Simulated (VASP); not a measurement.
# TiO2: dielectric tensor with PBEsol

Crystal: TiO2.

```
Ti O
1.0
     1.49733    0.86448    6.98154
    -1.49733    0.86448    6.98154
     0.00000   -1.72897    6.98154
Ti O
1 2
Direct
  0.00000 0.00000 0.00000
  0.62047 0.62047 0.62047
  0.37953 0.37953 0.37953
```

| Property | Result |
| --- | --- |
| Program | VASP 6.6.1 |
| Task | dielectric tensor |
| Functional | PBEsol |
| Potentials or basis | VASP PAW PBE potentials, release 64 (Ti_sv, O) |
| Cutoff | 520 eV |
| k mesh | 8 × 8 × 8 |
| Occupations | gaussian, width 0.01 eV |
| Spin | no spin polarisation |
| Dipole correction | no |
| Further INCAR settings | ALGO = Normal; EDIFF = 1e-08 |

```yaml
Band_gap_on_the_k_mesh: 2.66 eV (least direct gap 2.83 eV)
Electronic_dielectric_tensor_diagonal: 5.18, 5.18, 1.76
Born_charges_mean_of_the_diagonal: Ti +5.10; O -2.55 e
```

Levels at points of the mesh, in eV from the valence-band top:
```csv
k point,band 8,band 9,band 10,band 11,band 12,band 13,band 14,band 15,band 16
"(0.00, 0.00, 0.00)",-3.61,-3.61,-0.60,-0.17,-0.17,2.66,2.66,4.37,6.87
"(0.50, 0.00, 0.00)",-2.76,-2.56,-1.67,-1.20,-0.64,2.91,3.70,3.77,6.31
"(0.50, 0.50, 0.00)",-2.76,-2.56,-1.68,-1.20,-0.63,2.91,3.70,3.77,6.30
"(0.50, 0.50, 0.50)",-3.61,-3.61,-0.66,-0.17,-0.17,2.66,2.66,4.38,6.87
```

Electronic dielectric tensor:
```
5.18 0.00 0.00
0.00 5.18 0.00
0.00 0.00 1.76
```

Born effective charge tensors (e):
atom 1, Ti
```
7.06 0.00 0.00
0.00 7.06 0.00
0.00 0.00 1.20
```
atom 2, O
```
-3.53  0.00  0.00
 0.00 -3.53  0.00
 0.00  0.00 -0.60
```
atom 3, O
```
-3.53  0.00  0.00
 0.00 -3.53  0.00
 0.00  0.00 -0.60
```

Wall time 69 min on 1 thread of Intel(R) Xeon(R) Platinum 8488C (Sapphire Rapids), with other jobs on the host, peak memory 0.69 GiB.

 A k mesh can miss the band edges.
